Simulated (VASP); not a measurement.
# IrY in VASP: single point with PBE

Aim: the single point of IrY with PBE.

Everything below comes from runs of VASP 6.6.1. Logs are shortened: lines on timing, memory, paths and dates and some standing lists are left out, and cuts for length are marked.

### Step 1. The cell of the first run

The cell holds a cluster in a box, 2 atoms: a = 11.000 Å, b = 11.000 Å, c = 11.000 Å, α = 90.00°, β = 90.00°, γ = 90.00°.

### Step 2. Single point, PBE, collinear spin

Input file INCAR:

```
ALGO = Normal
EDIFF = 1E-6
ENCUT = 400
GGA = PE
GGA_COMPAT = False
ISIF = 2
ISMEAR = -1
ISPIN = 2
LASPH = True
LCHARG = False
LMAXMIX = 4
LORBIT = 11
LREAL = False
LWAVE = False
MAGMOM = 1 -1
NBANDS = 21
NELM = 200
PREC = Accurate
SIGMA = 0.1
```

Input file KPOINTS:

```
k-points
0
Gamma
  1 1 1
```

Input file POSCAR:

```
YIr
1.0
   11.0000000000      0.0000000000      0.0000000000
    0.0000000000     11.0000000000      0.0000000000
    0.0000000000      0.0000000000     11.0000000000
Ir Y
1 1
Direct
    0.5000000000      0.5000000000      0.3909090909
    0.5000000000      0.5000000000      0.6090909091
```

Potentials or basis: VASP PAW PBE potentials, release 64 (Ir, Y_sv).

The run is started by

```sh
> cat potpaw_PBE.64/Ir/POTCAR potpaw_PBE.64/Y_sv/POTCAR > POTCAR
> mpirun -np 1 vasp_gam > vasp.out
```

OUTCAR:

```text
EDIFF = 1E-6
   ENCUT = 400
   GGA = PE
   ISIF = 2
   ISMEAR = -1
   ISPIN = 2
   LASPH = True
   LORBIT = 11
   LREAL = False
   NELM = 200
   PREC = Accurate

 ion  position               nearest neighbor table
   1  0.500  0.500  0.391-   2 2.40
   2  0.500  0.500  0.609-   1 2.40

  LATTYP: Found a simple cubic cell.
 ALAT       =    11.0000000000

  Lattice vectors:

 A1 = (  11.0000000000,   0.0000000000,   0.0000000000)
 A2 = (   0.0000000000,  11.0000000000,   0.0000000000)
 A3 = (   0.0000000000,   0.0000000000,  11.0000000000)

Analysis of symmetry for initial positions (statically):
=====================================================================
 Subroutine PRICEL returns:
 Original cell was already a primitive cell.

 Routine SETGRP: Setting up the symmetry group for a
 simple cubic supercell.

 Subroutine GETGRP returns: Found  8 space group operations
 (whereof  8 operations were pure point group operations)
 out of a pool of 48 trial point group operations.

The static configuration has the point symmetry C_4v.

Analysis of symmetry for dynamics (positions and initial velocities):
=====================================================================
 Subroutine PRICEL returns:
 Original cell was already a primitive cell.

 Routine SETGRP: Setting up the symmetry group for a
 simple cubic supercell.

 Subroutine GETGRP returns: Found  8 space group operations
 (whereof  8 operations were pure point group operations)
 out of a pool of 48 trial point group operations.

The dynamic configuration has the point symmetry C_4v.

Analysis of structural, dynamic, and magnetic symmetry:
=====================================================================
 Subroutine PRICEL returns:
 Original cell was already a primitive cell.

 Routine SETGRP: Setting up the symmetry group for a
 simple cubic supercell.

 Subroutine GETGRP returns: Found  8 space group operations
 (whereof  8 operations were pure point group operations)
 out of a pool of 48 trial point group operations.

The overall configuration has the point symmetry C_4v.

 Subroutine INISYM returns: Found  8 space group operations
 (whereof  8 operations are pure point group operations),
 and found     1 'primitive' translations

----------------------------------------------------------------------------------------
[... 91 lines left out ...]
  Fermi-wavevector in a.u.,A,eV,Ry     =   0.403979  0.763410  2.220458  0.163199
  Thomas-Fermi vector in A             =   1.355293
   LORBIT       =     11    0 simple, 1 ext, 2 COOP (PROOUT), +10 PAW based schemes
   GGA     = PE    functional components
   LHFCALC =     F    Hartree Fock is set to
   AEXX    =    0.0000 exact exchange contribution
   IVDW    =     0    specifies the selected vdW correction
   LEPSILON=     F    determine dielectric tensor
   LRPA    =     F    only Hartree local field effects (RPA)
 spin polarized calculation
  energy-cutoff  :      400.00
  volume of cell :     1331.00
 maximum number of plane-waves:     12056
 NGX is ok and might be reduce to    70

 number of electron      19.9999995 magnetization       0.0000521

 number of electron      19.9999995 magnetization      -0.0000526

 Free energy of the ion-electron system (eV)
  ---------------------------------------------------
  ext. energy  EPLUGINS =         0.00000000
  ---------------------------------------------------
  free energy    TOTEN  =        -9.59343082 eV

  energy without entropy =       -9.49128403  energy(sigma->0) =       -9.54235743

 E-fermi :  -2.8929     XC(G=0):  -1.3136

 val. band max:       -3.2362994990   @ k =   0.0000   0.0000   0.0000
 cond. band min:      -2.6216984535   @ k =   0.0000   0.0000   0.0000
 fundamental gap:      0.6146010456
 Fermi energy:        -2.8928733221

 spin component 1

 k-point     1 :       0.0000    0.0000    0.0000
  band No.  band energies     occupation
      1     -46.3870      1.00000
      2     -26.5270      1.00000
      3     -26.5270      1.00000
      4     -26.2687      1.00000
      5      -4.8037      1.00000
      6      -4.2953      1.00000
[... 13 lines left out ...]
     20       0.3637      0.00000
     21       0.7951      0.00000
 Fermi energy:        -2.8928733221

 spin component 2

 k-point     1 :       0.0000    0.0000    0.0000
  band No.  band energies     occupation
      1     -46.3870      1.00000
      2     -26.5270      1.00000
      3     -26.5270      1.00000
      4     -26.2687      1.00000
      5      -4.8037      1.00000
      6      -4.2953      1.00000
[... 13 lines left out ...]
     20       0.3668      0.00000
     21       0.7957      0.00000

------------------------ aborting loop because EDIFF is reached ----------------------------------------

  FORCE on cell =-STRESS in cart. coord.  units (eV):
  Direction    XX          YY          ZZ          XY          YZ          ZX
  --------------------------------------------------------------------------------------
  -------------------------------------------------------------------------------------
  Total       -0.0053696     -0.0053696     -9.0585689      0.0000000     -0.0000000      0.0000000
  in kB       -0.0064637     -0.0064637    -10.9041575      0.0000000     -0.0000000      0.0000000
  external PRESSURE =      -3.6390283 kB  Pullay stress =       0.0000000 kB

 VOLUME and BASIS-vectors are now :
 -----------------------------------------------------------------------------
  energy-cutoff  :      400.00
  volume of cell :     1331.00
      direct lattice vectors                 reciprocal lattice vectors
    11.000000000  0.000000000  0.000000000     0.090909091  0.000000000  0.000000000
     0.000000000 11.000000000  0.000000000     0.000000000  0.090909091  0.000000000
     0.000000000  0.000000000 11.000000000     0.000000000  0.000000000  0.090909091

 POSITION                                       TOTAL-FORCE (eV/Angst)
 -----------------------------------------------------------------------------------
      5.50000      5.50000      4.30000        -0.000000      0.000000      3.675592
      5.50000      5.50000      6.70000         0.000000     -0.000000     -3.675592
 -----------------------------------------------------------------------------------
    total drift:                                0.000000      0.000000     -0.000141

  FREE ENERGIE OF THE ION-ELECTRON SYSTEM (eV)
  ---------------------------------------------------
  free  energy   TOTEN  =        -9.5934308227 eV

  energy  without entropy=       -9.4912840333  energy(sigma->0) =       -9.54235743

 total charge

# of ion       s       p       d       f       tot
--------------------------------------------------
    1        0.666   0.045   7.298   0.000   8.008
    2        2.259   6.004   1.288   0.049   9.600
--------------------------------------------------
tot          2.925   6.049   8.586   0.049  17.608

 magnetization (x)

# of ion       s       p       d       f       tot
--------------------------------------------------
    1       -0.000   0.000  -0.000   0.000  -0.000
    2        0.000   0.000   0.000  -0.000   0.000
--------------------------------------------------
tot         -0.000   0.000  -0.000  -0.000  -0.000
```

stdout:

```text
POSCAR found type information on POSCAR IrY
 POSCAR found :  2 types and       2 ions
 scaLAPACK will be used
 LDA part: xc-table for (Slater+PW92), standard interpolation
 POSCAR, INCAR and KPOINTS ok, starting setup
 FFT: planning ... GRIDC
 FFT: planning ... GRID_SOFT
 FFT: planning ... GRID
 WAVECAR not read
 entering main loop
```

It took 4.1 min on 1 thread of Intel Xeon (Emerald Rapids), shared host; peak memory 1 GiB.

What came out:

```
Free energy                                           : -9.5934 eV
Largest force                                         : 3.676 eV/Å
Gap between the frontier levels                       : 0.61 eV
Net moment                                            : 0.00 μB per cell
Valence electrons inside the program's atomic spheres : Ir 8.01; Y 9.60
```

Forces on the atoms (eV/Å):
```
Ir   0.000  0.000  3.676
Y    0.000  0.000 -3.676
```

Levels at points of the mesh, in eV from the valence-band top:
Spin up:
| k point | band 7 | band 8 | band 9 | band 10 | band 11 | band 12 | band 13 | band 14 |
| --- | --- | --- | --- | --- | --- | --- | --- | --- |
| (0.00, 0.00, 0.00) | -1.06 | -0.77 | 0.00 | 0.00 | 0.61 | 1.84 | 1.85 | 2.06 |
Spin down:
| k point | band 8 | band 9 | band 10 | band 11 | band 12 | band 13 |
| --- | --- | --- | --- | --- | --- | --- |
| (0.00, 0.00, 0.00) | -0.77 | 0.00 | 0.00 | 0.61 | 1.84 | 1.85 |

Caveat: spin-orbit coupling is left out, which moves the levels of the heavy elements.
